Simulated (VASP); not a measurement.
The system is ZrC.

```xyz
2
Lattice="3.1051 0.0000 0.0000 -1.5526 2.6891 0.0000 0.0000 0.0000 3.7494" Properties=species:S:1:pos:R:3 pbc="T T T"
Zr    0.0000    0.0000    1.8747
C     0.0000    0.0000    0.0000
```

The cell was generated, and may not be a known phase.

- Program: VASP 6.6.1
- Task: relaxation of cell and atoms
- Functional: PBE
- Potentials or basis: VASP PAW PBE potentials, release 64 (Zr_sv, C)
- Cutoff: 600 eV
- k mesh: 7 × 7 × 5
- Occupations: gaussian, width 0.2 eV
- Spin: no spin polarisation

At the start: pressure 29.7 GPa; volume 15.65 Å³/atom.

Q: Where does the relaxation end?

A: Over 9 steps the energy falls by 588.3 meV/atom and the volume is 18.19 Å³/atom (+16.2 %); space group P6/mmm (No. 191, to 0.1 Å) before and after.

Step by step:
```tsv
step	energy change (eV)	largest force (eV/Å)	pressure (GPa)	volume (Å³)
1	0.0000	0.0000	29.67	31.31
2	-0.7475	0.0000	-13.41	45.97
3	-1.0917	0.0000	-2.09	40.40
4	-1.0925	0.0000	-1.38	40.14
5	-1.1255	0.0000	-1.89	39.33
6	-1.1629	0.0000	-3.13	37.90
7	-1.1757	0.0000	-0.91	36.66
8	-1.1764	0.0000	-0.24	36.33
9	-1.1767	0.0000	-0.05	36.38
```

Final structure:
```xyz
2
Lattice="3.0620 0.0000 0.0000 -1.5310 2.6517 0.0000 0.0000 0.0000 4.4807" Properties=species:S:1:pos:R:3 pbc="T T T"
Zr    0.0000    0.0000    2.2404
C     0.0000    0.0000    0.0000
```

Caveat: the volume moved by over 15 % at a fixed basis, so the end points are rough.

Cost: the PBE cell relaxation behind this (2 atoms in its input) took 72 s of wall time on one MPI rank of Intel Xeon 8481C. Command: `mpirun -np 1 vasp_std > vasp.out`. The host was shared with other jobs.
